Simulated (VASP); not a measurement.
A run of VASP 6.6.1 is set up as follows.

INCAR

```
SYSTEM = AlOs
ALGO = Normal ; EDIFF = 1E-6
ENCUT = 520 ; ISIF = 2
ISMEAR = -1 ; LASPH = .TRUE.
LCHARG = .FALSE. ; LREAL = .FALSE.
LWAVE = .FALSE. ; NBANDS = 12
NELM = 100 ; PREC = Accurate
SIGMA = 0.05
```

KPOINTS

```
k-points
0
G
  10 10 10
  0 0 0
```

Contents of POSCAR:

```
AlOs
1.0
    2.9979119800      0.0000000000      0.0000000000
    0.0000000000      2.9979119800      0.0000000000
    0.0000000000      0.0000000000      2.9979119800
Al Os
1 1
Direct
   -0.0750000000     -0.0750000000     -0.0750000000
    0.5750000000      0.5750000000      0.5750000000
```

Potentials or basis: VASP PAW LDA potentials, release 64 (Al, Os).

Launch:

```sh
$ cat potpaw_LDA.64/Al/POTCAR potpaw_LDA.64/Os/POTCAR > POTCAR
$ mpirun -np 1 vasp_std > vasp.out
```

(1) Estimate the largest force.

(2) Estimate the pressure.

## Answers

(1) 19.403 eV/Å.

(2) 63.6 GPa.

Caveat: the cell differs from its parent crystal (shortest bond scaled by 0.7); forces of over 1 eV/Å act on the atoms, so gaps and moduli don't describe the material at rest.

Cost: the LDA single point behind this (2 atoms in its input) needed 12 s (wall time) on one MPI rank of Intel Xeon 6975P-C (Granite Rapids). The host was shared with other jobs, which can slow a run.
